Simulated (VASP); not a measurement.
MgI2, 3 atoms in the cell. The cell holds a slab with vacuum, 3 atoms: a = 4.100 Å, b = 4.100 Å, c = 23.250 Å, α = 90.00°, β = 90.00°, γ = 120.00°. 

| Property | Result |
| --- | --- |
| Program | VASP 6.6.1 |
| Task | single point |
| Functional | PBE |
| Dispersion | D3(BJ) |
| Potentials or basis | VASP PAW PBE potentials, release 64 (I, Mg) |
| Cutoff | 520 eV |
| k mesh | 12 × 12 × 1 |
| Occupations | gaussian, width 0.04 eV |
| Spin | no spin polarisation |
| Dipole correction | yes |
| Further INCAR settings | ALGO = Normal; EDIFF = 1e-06; NBANDS = 15; NELMDL = -8 |

Potentials or basis: VASP PAW PBE potentials, release 64 (I, Mg).

Launch:

```sh
$ cat potpaw_PBE.64/I/POTCAR potpaw_PBE.64/Mg/POTCAR > POTCAR
$ mpirun -np 1 vasp_std > vasp.out
```

Hardware: 1 thread of Intel(R) Xeon(R) Processor (Emerald Rapids), on a shared host.

Q: Estimate the wall time of this run.

A: Run time: 2.6 min on 1 thread of Intel(R) Xeon(R) Processor (Emerald Rapids) (shared host), peak memory 0.45 GiB. Counts: scf iterations 23, k points 19.
